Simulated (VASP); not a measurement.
**Sc3B2N: single point with PBE**

Crystal: Sc3B2N.

```
CELL_PARAMETERS angstrom
6.86701 0.00000 0.00000
-3.43350 5.94700 0.00000
0.00000 0.00000 4.23292
ATOMIC_POSITIONS crystal
Sc 0.82059 0.17941 0.01468
Sc 0.82059 0.64119 0.01468
Sc 0.35881 0.17941 0.01468
B 0.00000 0.00000 0.83330
B 0.00000 0.00000 0.48401
N 0.00000 0.00000 0.16317
```

The cell was generated, and may not be a known phase.

```
Program                : VASP 6.6.1
Task                   : single point
Functional             : PBE
Potentials or basis    : VASP PAW PBE potentials, release 64 (Sc_sv, B, N)
Cutoff                 : 600 eV
k mesh                 : 3 × 3 × 3
Occupations            : gaussian, width 0.15 eV
Spin                   : no spin polarisation
Dipole correction      : no
Further INCAR settings : ALGO = Normal; EDIFF = 1e-06; NBANDS = 31
```

The pressure is 0.1 GPa, the largest force is 0.066 eV/Å and the band gap on the k mesh is zero (bands 22 and 23 overlap by 0.38 eV).

Forces on the atoms (eV/Å):
```
Sc  -0.043  0.025 -0.001
Sc   0.000 -0.049 -0.001
Sc   0.043  0.025 -0.001
B    0.000  0.000 -0.066
B    0.000  0.000  0.006
N    0.000  0.000  0.063
```

Stress tensor (GPa, compression positive):
```
 0.23  0.00  0.00
 0.00  0.23  0.00
 0.00  0.00 -0.16
```

Levels at points of the mesh, in eV from the Fermi level:
| k point | band 18 | band 19 | band 20 | band 21 | band 22 | band 23 | band 24 | band 25 | band 26 | band 27 |
| --- | --- | --- | --- | --- | --- | --- | --- | --- | --- | --- |
| (0.00, 0.00, 0.00) | -2.35 | -0.82 | -0.82 | -0.26 | -0.08 | -0.08 | 0.25 | 0.25 | 0.47 | 1.00 |

Run time: 90 s on 1 thread of Intel Xeon 8481C, with other jobs on the host, peak memory 0.34 GiB.

Caveat: the k points lie up to 0.49 Å⁻¹ apart.
